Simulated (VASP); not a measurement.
# TiC in VASP: single point with PBEsol

Aim: the single point of TiC with PBEsol.

All numbers are computed with VASP 6.6.1; they aren't measurements. Logs are shortened: lines on timing, memory, paths and dates and some standing lists are left out, and cuts for length are marked.

## (1) The cell of the first run

The cell holds a slab with vacuum, 16 atoms: a = 3.036 Å, b = 4.293 Å, c = 25.626 Å, α = 90.00°, β = 90.00°, γ = 90.00°.

## (2) Single point, PBEsol

Contents of INCAR:

```
PREC = Accurate
ENCUT = 520
EDIFF = 1E-6
ISMEAR = 0
SIGMA = 0.5
LREAL = Auto
LASPH = True
NELM = 80
ALGO = Fast
ISIF = 2
LWAVE = False
LCHARG = True
LDIPOL = True
IDIPOL = 3
DIPOL = 0.5 0.5 0.500
GGA = PS
LELF = True
LVHAR = True
LVACPOTAV = True
NBANDS = 78
```

Contents of KPOINTS:

```
regular mesh
0
Gamma
  11 8 1
```

Contents of POSCAR:

```
TiC
1.0
    3.0358717261      0.0000000000      0.0000000000
    0.0000000000      4.2933709686      0.0000000000
    0.0000000000      0.0000000000     25.6255510413
Ti C
8 8
Direct
    0.5000000000      0.5000000000      0.2926766331
    0.0000000000      0.0000000000      0.3519118808
    0.5000000000      0.5000000000      0.4111471285
    0.0000000000      0.0000000000      0.4703823762
    0.5000000000      0.5000000000      0.5296176238
    0.0000000000      0.0000000000      0.5888528715
    0.5000000000      0.5000000000      0.6480881192
    0.0000000000      0.0000000000      0.7073233669
    0.5000000000      0.0000000000      0.2926766331
    0.0000000000      0.5000000000      0.3519118808
    0.5000000000      0.0000000000      0.4111471285
    0.0000000000      0.5000000000      0.4703823762
    0.5000000000      0.0000000000      0.5296176238
    0.0000000000      0.5000000000      0.5888528715
    0.5000000000      0.0000000000      0.6480881192
    0.0000000000      0.5000000000      0.7073233669
```

Potentials or basis: VASP PAW PBE potentials, release 64 (Ti_sv, C).

Run with:

```console
cat potpaw_PBE.64/Ti_sv/POTCAR potpaw_PBE.64/C/POTCAR > POTCAR
mpirun -np 1 vasp_std > vasp.out
```

OUTCAR:

```text
PREC = Accurate
   ENCUT = 520
   EDIFF = 1E-6
   ISMEAR = 0
   LREAL = Auto
   LASPH = True
   NELM = 80
   ISIF = 2
   GGA = PS

 ion  position               nearest neighbor table
   1  0.500  0.500  0.293-   9 2.15   9 2.15  10 2.15  10 2.15
   2  0.000  0.000  0.352-  10 2.15  10 2.15  11 2.15  11 2.15   9 2.15   9 2.15
   3  0.500  0.500  0.411-  11 2.15  11 2.15  10 2.15  10 2.15  12 2.15  12 2.15
   4  0.000  0.000  0.470-  13 2.15  13 2.15  12 2.15  12 2.15  11 2.15  11 2.15
   5  0.500  0.500  0.530-  12 2.15  12 2.15  13 2.15  13 2.15  14 2.15  14 2.15
   6  0.000  0.000  0.589-  14 2.15  14 2.15  15 2.15  15 2.15  13 2.15  13 2.15
   7  0.500  0.500  0.648-  15 2.15  15 2.15  14 2.15  14 2.15  16 2.15  16 2.15
   8  0.000  0.000  0.707-  16 2.15  16 2.15  15 2.15  15 2.15
   9  0.500  0.000  0.293-   1 2.15   1 2.15   2 2.15   2 2.15
  10  0.000  0.500  0.352-   2 2.15   2 2.15   3 2.15   3 2.15   1 2.15   1 2.15
  11  0.500  0.000  0.411-   3 2.15   3 2.15   2 2.15   2 2.15   4 2.15   4 2.15
  12  0.000  0.500  0.470-   5 2.15   5 2.15   4 2.15   4 2.15   3 2.15   3 2.15
  13  0.500  0.000  0.530-   4 2.15   4 2.15   5 2.15   5 2.15   6 2.15   6 2.15
  14  0.000  0.500  0.589-   6 2.15   6 2.15   7 2.15   7 2.15   5 2.15   5 2.15
  15  0.500  0.000  0.648-   7 2.15   7 2.15   6 2.15   6 2.15   8 2.15   8 2.15
  16  0.000  0.500  0.707-   8 2.15   8 2.15   7 2.15   7 2.15

  LATTYP: Found a simple orthorhombic cell.
 ALAT       =     3.0358717261
 B/A-ratio  =     1.4142135623
 C/A-ratio  =     8.4409202210

  Lattice vectors:

 A1 = (   3.0358717261,   0.0000000000,   0.0000000000)
 A2 = (   0.0000000000,   4.2933709686,   0.0000000000)
 A3 = (   0.0000000000,   0.0000000000,  25.6255510413)

Analysis of symmetry for initial positions (statically):
=====================================================================
 Subroutine PRICEL returns:
 Original cell was already a primitive cell.

 Routine SETGRP: Setting up the symmetry group for a
 simple orthorhombic supercell.

 Subroutine GETGRP returns: Found  8 space group operations
 (whereof  4 operations were pure point group operations)
 out of a pool of  8 trial point group operations.

The static configuration has the point symmetry C_2v.
 The point group associated with its full space group is D_2h.

Analysis of symmetry for dynamics (positions and initial velocities):
=====================================================================
 Subroutine PRICEL returns:
 Original cell was already a primitive cell.

 Routine SETGRP: Setting up the symmetry group for a
 simple orthorhombic supercell.

 Subroutine GETGRP returns: Found  8 space group operations
 (whereof  4 operations were pure point group operations)
 out of a pool of  8 trial point group operations.

The dynamic configuration has the point symmetry C_2v.
 The point group associated with its full space group is D_2h.

 Subroutine INISYM returns: Found  8 space group operations
 (whereof  4 operations are pure point group operations),
 and found     1 'primitive' translations

----------------------------------------------------------------------------------------

                                     Primitive cell

  volume of cell :     334.0066

  direct lattice vectors                    reciprocal lattice vectors
     3.035871726  0.000000000  0.000000000     0.329394681  0.000000000  0.000000000
     0.000000000  4.293370969  0.000000000     0.000000000  0.232917213  0.000000000
     0.000000000  0.000000000 25.625551041     0.000000000  0.000000000  0.039023551

  length of vectors
     3.035871726  4.293370969 25.625551041     0.329394681  0.232917213  0.039023551

  position of ions in fractional coordinates (direct lattice)
     0.500000000  0.500000000  0.292676633
     0.000000000  0.000000000  0.351911881
     0.500000000  0.500000000  0.411147128
     0.000000000  0.000000000  0.470382376
     0.500000000  0.500000000  0.529617624
     0.000000000  0.000000000  0.588852872
[... 8 lines left out ...]
     0.500000000  0.000000000  0.648088119
     0.000000000  0.500000000  0.707323367

  ion indices of the primitive-cell ions
   primitive index   ion index
                 1           1
                 2           2
                 3           3
                 4           4
                 5           5
                 6           6
[... 8 lines left out ...]
                15          15
                16          16

----------------------------------------------------------------------------------------

 KPOINTS: regular mesh

Automatic generation of k-mesh.
 Grid dimensions read from file:
 generate k-points for:   11    8    1

 Generating k-lattice:

  Cartesian coordinates                     Fractional coordinates (reciprocal lattice)
     0.029944971  0.000000000  0.000000000     0.090909091  0.000000000  0.000000000
     0.000000000  0.029114652  0.000000000     0.000000000  0.125000000  0.000000000
     0.000000000  0.000000000  0.039023551     0.000000000  0.000000000  1.000000000

  Length of vectors
     0.029944971  0.029114652  0.039023551

  Shift w.r.t. Gamma in fractional coordinates (k-lattice)
     0.000000000  0.000000000  0.000000000

 Subroutine IBZKPT returns following result:
 ===========================================

 Found     30 irreducible k-points:

 Following reciprocal coordinates:
            Coordinates               Weight
  0.000000  0.000000  0.000000      1.000000
  0.090909  0.000000  0.000000      2.000000
  0.181818  0.000000  0.000000      2.000000
  0.272727  0.000000  0.000000      2.000000
  0.363636  0.000000  0.000000      2.000000
  0.454545  0.000000  0.000000      2.000000
[... 16 lines left out ...]
  0.363636  0.375000  0.000000      4.000000
  0.454545  0.375000  0.000000      4.000000
 [... further k-points ...]
   k-points           NKPTS =     30   k-points in BZ     NKDIM =     30   number of bands    NBANDS=     78
   number of dos      NEDOS =    301   number of ions     NIONS =     16
   total plane-waves  NPLWV = 147456
   dimension x,y,z NGX =    24 NGY =   32 NGZ =  192
   dimension x,y,z NGXF=    48 NGYF=   64 NGZF=  384
   ions per type =               8   8
   NGX,Y,Z   is equivalent  to a cutoff of  13.14, 12.39, 12.46 a.u.
   NGXF,Y,Z  is equivalent  to a cutoff of  26.29, 24.78, 24.91 a.u.
 SYSTEM =  unknown system
   PREC   = accura    normal or accurate (medium, high low for compatibility)
   ISTART =      0    job   : 0-new  1-cont  2-samecut
   ICHARG =      2    charge: 1-file 2-atom 10-const
   ISPIN  =      1    spin polarized calculation?
   LNONCOLLINEAR =      F non collinear calculations
   LSORBIT =      F    spin-orbit coupling
   LASPH  =      T    aspherical Exc in radial PAW
   ENCUT  =  520.0 eV  38.22 Ry    6.18 a.u.   5.64  7.98 47.65*2*pi/ulx,y,z
   NELM   =     80;   NELMIN=  2; NELMDL= -5     # of ELM steps
   EDIFF  = 0.1E-05   stopping-criterion for ELM
   LREAL  =      T    real-space projection
   EDIFFG = 0.1E-04   stopping-criterion for IOM
   NSW    =      0    number of steps for IOM
   IBRION =     -1    ionic relax: 0-MD 1-quasi-New 2-CG
   NFREE  =      0    steps in history (QN), initial steepest desc. (CG)
   ISIF   =      2    stress and relaxation
   ISYM   =      2    0-nonsym 1-usesym 2-fastsym
   POTIM  = 0.5000    time-step for ionic-motion
   TEBEG  =    0.0;   TEEND  =   0.0 temperature during run
   PSTRESS=    0.0 pullay stress
   NELECT =     128.0000    total number of electrons
   NUPDOWN=      -1.0000    fix difference up-down
   EMIN   =  10.00;   EMAX   =-10.00  energy-range for DOS
   EFERMI =   0.00;   METHOD = LEGACY
   ISMEAR =     0;   SIGMA  =   0.50  broadening in eV -4-tet -1-fermi 0-gaus
   EFERMI_NEDOS =   21; number of points for ismear=-14 and -15
   IALGO  =     68    algorithm
   IMIX   =      4    mixing-type and parameters
     AMIX     =   0.40;   BMIX     =  1.00
     AMIX_MAG =   1.60;   BMIX_MAG =  1.00
  volume/ion in A,a.u.               =      20.88       140.87
  Fermi-wavevector in a.u.,A,eV,Ry     =   1.189122  2.247115 19.238795  1.414012
  Thomas-Fermi vector in A             =   2.325236
   LORBIT       =      0    0 simple, 1 ext, 2 COOP (PROOUT), +10 PAW based schemes
   GGA     = PS    functional components
   LHFCALC =     F    Hartree Fock is set to
   AEXX    =    0.0000 exact exchange contribution
   IVDW    =     0    specifies the selected vdW correction
   LEPSILON=     F    determine dielectric tensor
   LRPA    =     F    only Hartree local field effects (RPA)
 non-spin polarized calculation
 RMM-DIIS sequential band-by-band and
 Gauss-broadening in eV      SIGMA  =   0.50
  energy-cutoff  :      520.00
  volume of cell :      334.01
 maximum number of plane-waves:      9056
 NGX is ok and might be reduce to    24

 number of electron     128.0000009 magnetization

 dipolmoment           0.000000      0.000000      0.000000 electrons x Angstroem

 Free energy of the ion-electron system (eV)
  ---------------------------------------------------
  ext. energy  EPLUGINS =         0.00000000
  ---------------------------------------------------
  free energy    TOTEN  =      -151.87428768 eV

  energy without entropy =     -151.14089421  energy(sigma->0) =     -151.50759094

 E-fermi :   2.6558     XC(G=0):  -6.9892

 val. band max:        2.6529391828   @ k =   0.0000   0.0000   0.0000
 cond. band min:       2.6577633196   @ k =   0.1818   0.0000   0.0000
 fundamental gap:      0.0048241368
 Fermi energy:         2.6557636723

 k-point     1 :       0.0000    0.0000    0.0000
  band No.  band energies     occupation
      1     -54.0222      2.00000
      2     -54.0222      2.00000
      3     -53.5895      2.00000
      4     -53.5559      2.00000
      5     -53.5167      2.00000
      6     -53.4942      2.00000
[... 68 lines left out ...]
     75       4.6874      0.00000
     76       4.8776      0.00000
[... 1815 lines left out ...]
     75       5.7758      0.00000
     76       5.9534      0.00000

 [... further k-points ...]

 [bands above 76 left out]

------------------------ aborting loop because EDIFF is reached ----------------------------------------

  FORCE on cell =-STRESS in cart. coord.  units (eV):
  Direction    XX          YY          ZZ          XY          YZ          ZX
  --------------------------------------------------------------------------------------
  -------------------------------------------------------------------------------------
  Total        0.4624208    -10.4869417     -5.3448610      0.0000000      0.0000000      0.0000000
  in kB        2.2181600    -50.3042167    -25.6384611      0.0000000      0.0000000      0.0000000
  external PRESSURE =     -24.5748393 kB  Pullay stress =       0.0000000 kB

 VOLUME and BASIS-vectors are now :
 -----------------------------------------------------------------------------
  energy-cutoff  :      520.00
  volume of cell :      334.01
      direct lattice vectors                 reciprocal lattice vectors
     3.035871726  0.000000000  0.000000000     0.329394681  0.000000000  0.000000000
     0.000000000  4.293370969  0.000000000     0.000000000  0.232917213  0.000000000
     0.000000000  0.000000000 25.625551041     0.000000000  0.000000000  0.039023551

 POSITION                                       TOTAL-FORCE (eV/Angst)
 -----------------------------------------------------------------------------------
      1.51794      2.14669      7.50000         0.000000      0.000000      2.211427
      0.00000      0.00000      9.01794         0.000000      0.000000     -0.416423
      1.51794      2.14669     10.53587         0.000000      0.000000      0.384316
      0.00000      0.00000     12.05381         0.000000      0.000000      0.135584
      1.51794      2.14669     13.57174         0.000000      0.000000     -0.135584
      0.00000      0.00000     15.08968         0.000000      0.000000     -0.384316
[... 8 lines left out ...]
      1.51794      0.00000     16.60762         0.000000      0.000000      1.652880
      0.00000      2.14669     18.12555         0.000000      0.000000      0.385816
 -----------------------------------------------------------------------------------
    total drift:                                0.000000     -0.000000      0.000000

  FREE ENERGIE OF THE ION-ELECTRON SYSTEM (eV)
  ---------------------------------------------------
  free  energy   TOTEN  =      -151.8742876809 eV

  energy  without entropy=     -151.1408942087  energy(sigma->0) =     -151.50759094

 vacuum level on the upper side and lower side of the slab         6.422         6.422
```

Run time: 78 min. Hardware: 1 thread of Oxide Virtual Turin-like, shared host; peak memory 0.63 GiB.

What came out:

```yaml
Free_energy: -151.8743 eV
Largest_force: 2.211 eV/Å
Band_gap_on_the_k_mesh: zero (bands 64 and 65 overlap by 0.69 eV)
```

Forces in eV/Å, atoms in the order of the input:
```
Ti   0.000  0.000  2.211
Ti   0.000  0.000 -0.416
Ti   0.000  0.000  0.384
Ti   0.000  0.000  0.136
Ti   0.000  0.000 -0.136
Ti   0.000  0.000 -0.384
Ti   0.000  0.000  0.416
Ti   0.000  0.000 -2.211
C    0.000  0.000 -0.386
C    0.000  0.000 -1.653
C    0.000  0.000 -0.137
C    0.000  0.000 -0.071
C    0.000  0.000  0.071
C    0.000  0.000  0.137
C    0.000  0.000  1.653
C    0.000  0.000  0.386
```

Caveat: so wide a smearing shifts energies and pressures; the PAW data sets were made with another functional, which shifts forces and pressure a little.
